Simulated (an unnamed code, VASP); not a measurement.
## LiZn12: VASP beside the unnamed code

```
CELL_PARAMETERS angstrom
5.32000 0.00000 0.00000
-3.99000 6.91088 0.00000
0.00000 0.00000 4.93696
ATOMIC_POSITIONS crystal
Zn 0.00478 0.07063 0.09040
Zn 0.23669 0.22785 0.54663
Zn 0.85615 0.30401 0.78055
Zn 0.32463 0.60236 0.70634
Zn 0.94416 0.67833 0.93910
Zn 0.17436 0.83654 0.39508
Zn 0.39575 0.99448 0.86053
Zn 0.63126 0.15095 0.32261
Zn 0.47179 0.37455 0.01737
Zn 0.70847 0.53210 0.46879
Zn 0.54932 0.75587 0.16353
Zn 0.78311 0.91263 0.62545
Li 0.09028 0.45346 0.24362
```

Alike in both runs: functional PBE; k mesh 4 × 3 × 3; occupations fermi-dirac, width 0.05 eV; no spin polarisation.

The unnamed code relaxed the structure, and its values are those at the end. VASP's run is a single point on that final structure, the one shown.

```csv
,VASP,unnamed code
version,VASP 6.6.1,unnamed code
potentials or method,"VASP PAW PBE potentials, release 64 (Zn, Li_sv), cutoff 520 eV","scalar-relativistic, plane waves, PAW"
valence electrons in the cell,147,147
```

|  | VASP | unnamed code | unnamed code less VASP |
| --- | --- | --- | --- |
| rms of the force components (eV/Å) | 0.005 | 0.004 | -0.0008 |

With one functional, cell and mesh, what is left measures potentials, basis and numerics.

The k mesh is coarse, so the values compare programs but aren't converged. Noted on VASP's run: the cutoff is short for stress, so the pressure is rough.

Cost of the runs:

- unnamed code: 46 s of wall time on 4 threads of an AMD EPYC 9R45 (Zen 5), started by `dft run input.yaml --threads 4 --pin off --max-ram 10240MiB --backend cpu --events-out ev --progress --plain --runs-dir out`.

Each time is that of a single run on a host shared with other jobs, which can slow it. The unnamed code's time covers its whole relaxation, of 20 steps. The unnamed code was a development build.
